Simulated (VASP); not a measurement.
# CaO (Fm-3m) in VASP: further runs

Runs on CaO. Level: HSE06. Tasks: single point.

All numbers are computed with VASP 6.6.1; they aren't measurements. Logs are shortened: lines on timing, memory, paths and dates and some standing lists are left out, and cuts for length are marked.

## (1) The cell of the first run

It takes space group Fm-3m (No. 225, cubic). Conventional cell: a = 4.747 Å, b = 4.747 Å, c = 4.747 Å, α = 90.00°, β = 90.00°, γ = 90.00°. Within 3.1 Å of Ca (site symmetry m-3m) lie 6 O at 2.37 Å. O (site symmetry m-3m) has 6 Ca at 2.37 Å within 3.1 Å.

## (2) Single point, HSE06 (strain -1.0%)

POSCAR reads:

```
CaO
1.0
    0.0000000000      2.3735746124      2.3735746124
    2.3735746124      0.0000000000      2.3735746124
    2.3735746124      2.3735746124      0.0000000000
Ca O
1 1
Direct
    0.0000000000      0.0000000000      0.0000000000
    0.5000000000      0.5000000000      0.5000000000
```

INCAR.step1 reads:

```
SYSTEM = CaO
PREC = Accurate
ENCUT = 520
EDIFF = 1E-5
ISMEAR = 0
SIGMA = 0.01
LREAL = .False.
LASPH = .True.
NELM = 100
ALGO = Normal
ISIF = 2
LWAVE = .True.
GGA = PE
NBANDS = 15
```

INCAR.step2 reads:

```
SYSTEM = CaO
PREC = Accurate
ENCUT = 520
EDIFF = 1E-7
ISMEAR = 0
SIGMA = 0.01
LREAL = .False.
LASPH = .True.
NELM = 100
ALGO = Normal
ISIF = 2
LWAVE = .False.
LCHARG = .True.
GGA = PE
LHFCALC = .True.
HFSCREEN = 0.2079
PRECFOCK = Normal
LELF = .True.
LVHAR = .True.
ISTART = 1
NBANDS = 15
```

KPOINTS reads:

```
Automatic mesh
0
Gamma
  6 6 6
  0 0 0
```

Potentials or basis: VASP PAW PBE potentials, release 64 (Ca_sv, O).

Started as:

```sh
$ cat potpaw_PBE.64/Ca_sv/POTCAR potpaw_PBE.64/O/POTCAR > POTCAR
$ cp INCAR.step1 INCAR
$ mpirun -np 1 vasp_std > vasp.out
$ cp INCAR.step2 INCAR
$ mpirun -np 1 vasp_std > vasp.out
```

OUTCAR:

```text
SYSTEM = CaO
   PREC = Accurate
   ENCUT = 520
   EDIFF = 1E-7
   ISMEAR = 0
   LREAL = .False.
   LASPH = .True.
   NELM = 100
   ISIF = 2
   GGA = PE
   LHFCALC = .True.
   HFSCREEN = 0.2079
   PRECFOCK = Normal
   ISTART = 1

 ion  position               nearest neighbor table
   1  0.000  0.000  0.000-   2 2.37   2 2.37   2 2.37   2 2.37   2 2.37   2 2.37
   2  0.500  0.500  0.500-   1 2.37   1 2.37   1 2.37   1 2.37   1 2.37   1 2.37

  LATTYP: Found a face centered cubic cell.
 ALAT       =     4.7471492248

  Lattice vectors:

 A1 = (   0.0000000000,   2.3735746124,   2.3735746124)
 A2 = (   2.3735746124,   0.0000000000,   2.3735746124)
 A3 = (   2.3735746124,   2.3735746124,   0.0000000000)

Analysis of symmetry for initial positions (statically):
=====================================================================
 Subroutine PRICEL returns:
 Original cell was already a primitive cell.

 Routine SETGRP: Setting up the symmetry group for a
 face centered cubic supercell.

 Subroutine GETGRP returns: Found 48 space group operations
 (whereof 48 operations were pure point group operations)
 out of a pool of 48 trial point group operations.

The static configuration has the point symmetry O_h .

Analysis of symmetry for dynamics (positions and initial velocities):
=====================================================================
 Subroutine PRICEL returns:
 Original cell was already a primitive cell.

 Routine SETGRP: Setting up the symmetry group for a
 face centered cubic supercell.

 Subroutine GETGRP returns: Found 48 space group operations
 (whereof 48 operations were pure point group operations)
 out of a pool of 48 trial point group operations.

The dynamic configuration has the point symmetry O_h .

 Subroutine INISYM returns: Found 48 space group operations
 (whereof 48 operations are pure point group operations),
 and found     1 'primitive' translations

----------------------------------------------------------------------------------------

                                     Primitive cell

  volume of cell :      26.7448

  direct lattice vectors                    reciprocal lattice vectors
     0.000000000  2.373574612  2.373574612    -0.210652742  0.210652742  0.210652742
     2.373574612  0.000000000  2.373574612     0.210652742 -0.210652742  0.210652742
     2.373574612  2.373574612  0.000000000     0.210652742  0.210652742 -0.210652742

  length of vectors
     3.356741408  3.356741408  3.356741408     0.364861252  0.364861252  0.364861252

  position of ions in fractional coordinates (direct lattice)
     0.000000000  0.000000000  0.000000000
     0.500000000  0.500000000  0.500000000

  ion indices of the primitive-cell ions
   primitive index   ion index
                 1           1
                 2           2

----------------------------------------------------------------------------------------

 KPOINTS: Automatic mesh

Automatic generation of k-mesh.
 Grid dimensions read from file:
 generate k-points for:    6    6    6

 Generating k-lattice:

  Cartesian coordinates                     Fractional coordinates (reciprocal lattice)
    -0.035108790  0.035108790  0.035108790     0.166666667  0.000000000  0.000000000
     0.035108790 -0.035108790  0.035108790     0.000000000  0.166666667  0.000000000
     0.035108790  0.035108790 -0.035108790     0.000000000  0.000000000  0.166666667

  Length of vectors
     0.060810209  0.060810209  0.060810209

  Shift w.r.t. Gamma in fractional coordinates (k-lattice)
     0.000000000  0.000000000  0.000000000

 Subroutine IBZKPT returns following result:
 ===========================================

 Found     16 irreducible k-points:

 Following reciprocal coordinates:
            Coordinates               Weight
  0.000000  0.000000  0.000000      1.000000
  0.166667  0.000000  0.000000      8.000000
  0.333333  0.000000  0.000000      8.000000
  0.500000  0.000000  0.000000      4.000000
  0.166667  0.166667  0.000000      6.000000
  0.333333  0.166667  0.000000     24.000000
[... 8 lines left out ...]
 -0.333333  0.333333  0.166667     24.000000
 -0.333333  0.500000  0.166667     12.000000
   k-points           NKPTS =     16   k-points in BZ     NKDIM =    216   number of bands    NBANDS=     15
   number of dos      NEDOS =    301   number of ions     NIONS =      2
   total plane-waves  NPLWV =  21952
   dimension x,y,z NGX =    28 NGY =   28 NGZ =   28
   dimension x,y,z NGXF=    56 NGYF=   56 NGZF=   56
   ions per type =               1   1
   NGX,Y,Z   is equivalent  to a cutoff of  13.87, 13.87, 13.87 a.u.
   NGXF,Y,Z  is equivalent  to a cutoff of  27.73, 27.73, 27.73 a.u.
 SYSTEM =  CaO
   PREC   = accura    normal or accurate (medium, high low for compatibility)
   ISTART =      1    job   : 0-new  1-cont  2-samecut
   ICHARG =      0    charge: 1-file 2-atom 10-const
   ISPIN  =      1    spin polarized calculation?
   LNONCOLLINEAR =      F non collinear calculations
   LSORBIT =      F    spin-orbit coupling
   LASPH  =      T    aspherical Exc in radial PAW
   ENCUT  =  520.0 eV  38.22 Ry    6.18 a.u.   6.24  6.24  6.24*2*pi/ulx,y,z
   NELM   =    100;   NELMIN=  2; NELMDL=  0     # of ELM steps
   EDIFF  = 0.1E-06   stopping-criterion for ELM
   LREAL  =      F    real-space projection
   EDIFFG = 0.1E-05   stopping-criterion for IOM
   NSW    =      0    number of steps for IOM
   IBRION =     -1    ionic relax: 0-MD 1-quasi-New 2-CG
   NFREE  =      0    steps in history (QN), initial steepest desc. (CG)
   ISIF   =      2    stress and relaxation
   ISYM   =      3    0-nonsym 1-usesym 2-fastsym
   POTIM  = 0.5000    time-step for ionic-motion
   TEBEG  =    0.0;   TEEND  =   0.0 temperature during run
   PSTRESS=    0.0 pullay stress
   NELECT =      16.0000    total number of electrons
   NUPDOWN=      -1.0000    fix difference up-down
   EMIN   =  10.00;   EMAX   =-10.00  energy-range for DOS
   EFERMI =   0.00;   METHOD = LEGACY
   ISMEAR =     0;   SIGMA  =   0.01  broadening in eV -4-tet -1-fermi 0-gaus
   EFERMI_NEDOS =   21; number of points for ismear=-14 and -15
   IALGO  =     38    algorithm
   IMIX   =      1    mixing-type and parameters
     AMIX     =   0.40;   BMIX     =  1.00
     AMIX_MAG =   1.60;   BMIX_MAG =  1.00
  volume/ion in A,a.u.               =      13.37        90.24
  Fermi-wavevector in a.u.,A,eV,Ry     =   1.379437  2.606758 25.889806  1.902847
  Thomas-Fermi vector in A             =   2.504407
   LORBIT       =      0    0 simple, 1 ext, 2 COOP (PROOUT), +10 PAW based schemes
   GGA     = PE    functional components
   LHFCALC =     T    Hartree Fock is set to
   PRECFOCK=normal    Normal, Fast or Accurate (Low or Medium for compatibility)
   ENCUT4O =  -1.0   cutoff for four orbital integrals eV
   NKREDX  =     1    reduce k-point grid by
   NKREDY  =     1    reduce k-point grid by
   NKREDZ  =     1    reduce k-point grid by
   AEXX    =    0.2500 exact exchange contribution
   HFSCREEN=    0.2079 screening length (either q_TF or 0.3 A-1)
   HFSCREENC=   0.2079 screening length for correlation (either q_TF or 0.3 A-1)
   ENCUTFOCK=  -1.0 apply spherical cutoff to Coloumb kernel
   IVDW    =     0    specifies the selected vdW correction
   LEPSILON=     F    determine dielectric tensor
   LRPA    =     F    only Hartree local field effects (RPA)
 non-spin polarized calculation
 Gauss-broadening in eV      SIGMA  =   0.01
  energy-cutoff  :      520.00
  volume of cell :       26.74
 maximum number of plane-waves:       745
 NGX is ok and might be reduce to    28

 number of electron      15.9999997 magnetization

 Free energy of the ion-electron system (eV)
  ---------------------------------------------------
  ext. energy  EPLUGINS =         0.00000000
  ---------------------------------------------------
  free energy    TOTEN  =       -14.86210420 eV

  energy without entropy =      -14.86210420  energy(sigma->0) =      -14.86210420

 E-fermi :   1.5753     XC(G=0):  -8.7595

 val. band max:        1.4959734694   @ k =   0.0000   0.0000   0.0000
 cond. band min:       6.7848056669   @ k =   0.5000   0.5000   0.0000
 fundamental gap:      5.2888321975
 Fermi energy:         1.5753099686

 k-point     1 :       0.0000    0.0000    0.0000
  band No.  band energies     occupation
      1     -38.5333      2.00000
      2     -17.7933      2.00000
      3     -17.7933      2.00000
      4     -17.7933      2.00000
      5     -15.6193      2.00000
      6       1.4960      2.00000
      7       1.4960      2.00000
      8       1.4960      2.00000
      9       8.0509      0.00000
     10       9.7838      0.00000
     11       9.7838      0.00000
     12       9.7838      0.00000
     13      11.4780      0.00000
     14      11.4780      0.00000
     15      18.4302      0.00000

 k-point     2 :       0.1667    0.0000    0.0000
  band No.  band energies     occupation
      1     -38.5021      2.00000
      2     -18.3026      2.00000
      3     -17.8072      2.00000
      4     -17.8072      2.00000
      5     -15.0858      2.00000
      6       0.5841      2.00000
      7       1.1117      2.00000
      8       1.1117      2.00000
      9       9.2152      0.00000
     10       9.7188      0.00000
     11      10.3133      0.00000
     12      10.3133      0.00000
     13      12.1989      0.00000
     14      12.1989      0.00000
     15      19.5946      0.00000
[... 221 lines left out ...]
      3     -18.1850      2.00000
      4     -18.0293      2.00000
      5     -14.5853      2.00000
      6      -0.4007      2.00000
      7       0.3057      2.00000
      8       0.3789      2.00000
      9      10.0554      0.00000
     10      10.0864      0.00000
     11      12.6439      0.00000
     12      13.1735      0.00000
     13      14.2747      0.00000
     14      16.9595      0.00000
     15      17.8299      0.00000

 k-point    16 :      -0.3333    0.5000    0.1667
  band No.  band energies     occupation
      1     -38.3694      2.00000
      2     -18.4044      2.00000
      3     -18.3273      2.00000
      4     -18.1796      2.00000
      5     -14.9176      2.00000
      6       0.1782      2.00000
      7       0.2953      2.00000
      8       0.6297      2.00000
      9       8.3329      0.00000
     10      11.3895      0.00000
     11      12.2842      0.00000
     12      13.7099      0.00000
     13      13.8078      0.00000
     14      16.9944      0.00000
     15      17.6068      0.00000

------------------------ aborting loop because EDIFF is reached ----------------------------------------

  FORCE on cell =-STRESS in cart. coord.  units (eV):
  Direction    XX          YY          ZZ          XY          YZ          ZX
  --------------------------------------------------------------------------------------
  -------------------------------------------------------------------------------------
  Total        0.7983524      0.7983524      0.7983524     -0.0000000      0.0000000     -0.0000000
  in kB       47.8262760     47.8262760     47.8262760     -0.0000000      0.0000000     -0.0000000
  external PRESSURE =      47.8262760 kB  Pullay stress =       0.0000000 kB

 VOLUME and BASIS-vectors are now :
 -----------------------------------------------------------------------------
  energy-cutoff  :      520.00
  volume of cell :       26.74
      direct lattice vectors                 reciprocal lattice vectors
     0.000000000  2.373574612  2.373574612    -0.210652742  0.210652742  0.210652742
     2.373574612  0.000000000  2.373574612     0.210652742 -0.210652742  0.210652742
     2.373574612  2.373574612  0.000000000     0.210652742  0.210652742 -0.210652742

 POSITION                                       TOTAL-FORCE (eV/Angst)
 -----------------------------------------------------------------------------------
      0.00000      0.00000      0.00000        -0.000000      0.000000      0.000000
      2.37357      2.37357      2.37357         0.000000     -0.000000     -0.000000
 -----------------------------------------------------------------------------------
    total drift:                               -0.000000     -0.000000     -0.000000

  FREE ENERGIE OF THE ION-ELECTRON SYSTEM (eV)
  ---------------------------------------------------
  free  energy   TOTEN  =       -14.8621042047 eV

  energy  without entropy=      -14.8621042047  energy(sigma->0) =      -14.86210420
```

It took 28 min on 1 thread of Intel Xeon Platinum 8259CL at 2.50GHz (Skylake/Cascade Lake), shared host; peak memory 0.27 GiB.

Results:

```
Free energy            : -14.8621 eV
Pressure               : 4.8 GPa
Band gap on the k mesh : 5.29 eV (least direct gap 5.70 eV)
```

Levels at points of the mesh, in eV from the valence-band top:
```csv
k point,band 6,band 7,band 8,band 9,band 10,band 11
"(0.00, 0.00, 0.00)",0.00,0.00,0.00,6.55,8.29,8.29
"(0.50, 0.00, 0.00)",-2.91,-1.34,-1.34,9.23,10.37,10.82
"(0.50, 0.50, 0.00)",-1.42,-0.41,-0.41,5.29,10.45,11.36
```

Caveat: the cell differs from its parent crystal (strain -1.0%); the cell stands under pressure; the PAW data sets were made with another functional, which shifts forces and pressure a little. A k mesh can miss the band edges.

## (3) Single point, HSE06

This run uses another cell than the first one, of 13.78 Å³/atom.

POSCAR reads:

```
CaO
1.0
    0.0000000000      2.3975501136      2.3975501136
    2.3975501136      0.0000000000      2.3975501136
    2.3975501136      2.3975501136      0.0000000000
Ca O
1 1
Direct
    0.0000000000      0.0000000000      0.0000000000
    0.5000000000      0.5000000000      0.5000000000
```

INCAR.step1 reads:

```
ALGO = Normal
EDIFF = 1E-5
ENCUT = 520
GGA = PE
ISIF = 2
ISMEAR = 0
LASPH = T
LCHARG = F
LREAL = F
LWAVE = T
NBANDS = 15
NELM = 100
PREC = Accurate
SIGMA = 0.01
```

INCAR.step2 reads:

```
ALGO = Normal
EDIFF = 1E-6
ENCUT = 520
GGA = PE
HFSCREEN = 0.2079
ISIF = 2
ISMEAR = 0
ISTART = 1
LASPH = T
LCHARG = F
LHFCALC = T
LREAL = F
LWAVE = F
NBANDS = 15
NELM = 100
PREC = Accurate
PRECFOCK = Normal
SIGMA = 0.01
```

KPOINTS reads:

```
k-points
0
Gamma
  6 6 6
```

Potentials or basis: VASP PAW PBE potentials, release 64 (Ca_sv, O).

Started as:

```sh
$ cat potpaw_PBE.64/Ca_sv/POTCAR potpaw_PBE.64/O/POTCAR > POTCAR
$ cp INCAR.step1 INCAR
$ mpirun -np 1 vasp_std > vasp.out
$ cp INCAR.step2 INCAR
$ mpirun -np 1 vasp_std > vasp.out
```

Run time: 24 min. Hardware: 1 thread of Intel Xeon Platinum 8259CL at 2.50GHz (Skylake/Cascade Lake), shared host; peak memory 0.27 GiB.

It converged, with:

```
Free energy            : -14.8774 eV
Pressure               : 1.0 GPa
Band gap on the k mesh : 5.29 eV (least direct gap 5.72 eV)
```

Levels at points of the mesh, in eV from the valence-band top:
```csv
k point,band 6,band 7,band 8,band 9,band 10,band 11
"(0.00, 0.00, 0.00)",0.00,0.00,0.00,6.28,8.21,8.21
"(0.50, 0.00, 0.00)",-2.83,-1.28,-1.28,9.08,10.12,10.64
"(0.50, 0.50, 0.00)",-1.44,-0.42,-0.42,5.29,10.20,11.18
```

Caveat: the PAW data sets were made with another functional, which shifts forces and pressure a little. A k mesh can miss the band edges.
